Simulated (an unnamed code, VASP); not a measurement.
# TlMo3 in VASP and in the unnamed code

File INCAR:

```
PREC     = Accurate       # precision mode
ENCUT    = 600            # plane-wave cutoff, eV
EDIFF    = 1E-6           # SCF threshold, eV
ISMEAR   = 0              # smearing method
SIGMA    = 0.1            # smearing width, eV
LREAL    = F              # projectors in reciprocal space
LASPH    = T              # aspherical terms in the spheres
NELM     = 100            # most SCF steps
ALGO     = Fast           # electronic algorithm
ISIF     = 3              # what is computed and relaxed
LWAVE    = F              # write WAVECAR
LCHARG   = F              # write CHGCAR
GGA      = PE             # functional
IBRION   = 2              # ionic algorithm
NSW      = 100            # ionic steps
EDIFFG   = -0.01          # ionic threshold
```

KPOINTS

```
Automatic mesh
0
Gamma
  12 12 12
```

Contents of POSCAR:

```
TlMo3
1.0
    4.0867526031      0.0000000000      0.0000000000
    0.0000000000      4.0867526031      0.0000000000
    0.0000000000      0.0000000000      4.0867526031
Tl Mo
1 3
Direct
    0.0000000000      0.0000000000      0.0000000000
    0.0000000000      0.5000000000      0.5000000000
    0.5000000000      0.0000000000      0.5000000000
    0.5000000000      0.5000000000      0.0000000000
```

Input for the unnamed code:

```yaml
crystal:
  lattice:
    - [4.0867526031, 0.0, 0.0]
    - [0.0, 4.0867526031, 0.0]
    - [0.0, 0.0, 4.0867526031]
  atoms:
    - { symbol: Tl, position: [0.0, 0.0, 0.0] }
    - { symbol: Mo, position: [0.0, 0.5, 0.5] }
    - { symbol: Mo, position: [0.5, 0.0, 0.5] }
    - { symbol: Mo, position: [0.5, 0.5, 0.0] }
basis:
  ecutwfc: 420
kpoints:
  mp_grid: { grid: [12, 12, 12] }
hamiltonian:
  xc: pbe
scf:
  occupations: { method: gaussian, width: 0.1 }
output:
  forces: true
  stress: true
  eigenvalues: true
relax:
  adjacent_minimum: "off"
  f_tol: 0.01
  max_steps: 80
  cell: { stress_tol: 0.05 }
```

Alike in both runs: task relaxation of cell and atoms; functional PBE; k mesh 12 × 12 × 12; occupations gaussian, width 0.1 eV; no spin polarisation.

```csv
,VASP,unnamed code
version,VASP 6.6.1,unnamed code
potentials or method,"VASP PAW PBE potentials, release 64 (Tl_d, Mo_sv)","scalar-relativistic, plane waves, PAW"
plane-wave cutoff (eV),600,420
valence electrons in the cell,55,55
```

The unnamed code gave:

- gap on the k mesh at the Fermi level, each at its own relaxed structure (eV): none
- relaxed volume (Å³/atom): 17.07
- relaxed length of the cell vector where the two differ most in proportion (Å): 4.088

Which values does VASP return?

gap on the k mesh at the Fermi level, each at its own relaxed structure (eV): none; relaxed volume (Å³/atom): 17.09; relaxed length of the cell vector where the two differ most in proportion (Å): 4.089.

A gap of «none» marks a metal or a gap that the smearing closes.

Spin-orbit coupling is off throughout.

Time and hardware:

|  | VASP | unnamed code |
| --- | --- | --- |
| wall time | not given | 20 s |
| run on | 1 core | 1 thread |
| processor | Intel Xeon 6975P-C (Granite Rapids) | Intel Xeon 6975P-C (Granite Rapids) |
| launch command | `mpirun -np 1 vasp_std > vasp.out` | `dft run input.yaml --threads 1 --pin off --max-ram 2560MiB --backend cpu --events-out ev --progress --plain --runs-dir out` |

Each time is that of a single run on a host shared with other jobs, which can slow it. The unnamed code's time covers its whole relaxation, of 4 steps. The unnamed code was a development build. These times show the scale of the cost.
